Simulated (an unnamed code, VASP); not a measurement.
**CaB6: VASP beside the unnamed code**

```
CELL_PARAMETERS angstrom
4.13844 0.00000 0.00000
0.00000 4.13844 0.00000
0.00000 0.00000 4.13844
ATOMIC_POSITIONS crystal
Ca 0.00000 0.00000 0.00000
B 0.20168 0.50000 0.50000
B 0.50000 0.50000 0.79832
B 0.50000 0.50000 0.20168
B 0.50000 0.20168 0.50000
B 0.50000 0.79832 0.50000
B 0.79832 0.50000 0.50000
```

Alike in both runs: task single point; functional PBE; k mesh 4 × 4 × 4; occupations gaussian, width 0.1 eV; no spin polarisation.

|  | VASP | unnamed code |
| --- | --- | --- |
| version | VASP 6.6.1 | unnamed code |
| potentials or method | VASP PAW PBE potentials, release 64 (Ca_sv, B) | scalar-relativistic, plane waves, PAW |
| plane-wave cutoff (eV) | 520 | 420 |
| valence electrons in the cell | 28 | 28 |

```csv
,VASP,unnamed code,unnamed code less VASP
gap on the k mesh at the Fermi level (eV),0.13,0.13,-0.002
least direct gap on the mesh (eV),0.13,0.13,-0.002
pressure (GPa),1.0,0.9,-0.12
rms of the force components (eV/Å),0.073,0.063,-0.0096
```

Atom by atom the forces differ by 0.010 eV/Å (rms over components).

Run times:

- unnamed code: 1.2 s of wall time on 1 thread of an Arm Neoverse V1, started by `dft run input.yaml --threads 1 --pin off --max-ram 2560MiB --backend cpu --events-out ev --progress --plain --runs-dir out`.

Each run was timed once on a shared host, so it is rough. A run may also have computed things that aren't shown. The unnamed code was a development build. These times show the scale of the cost.
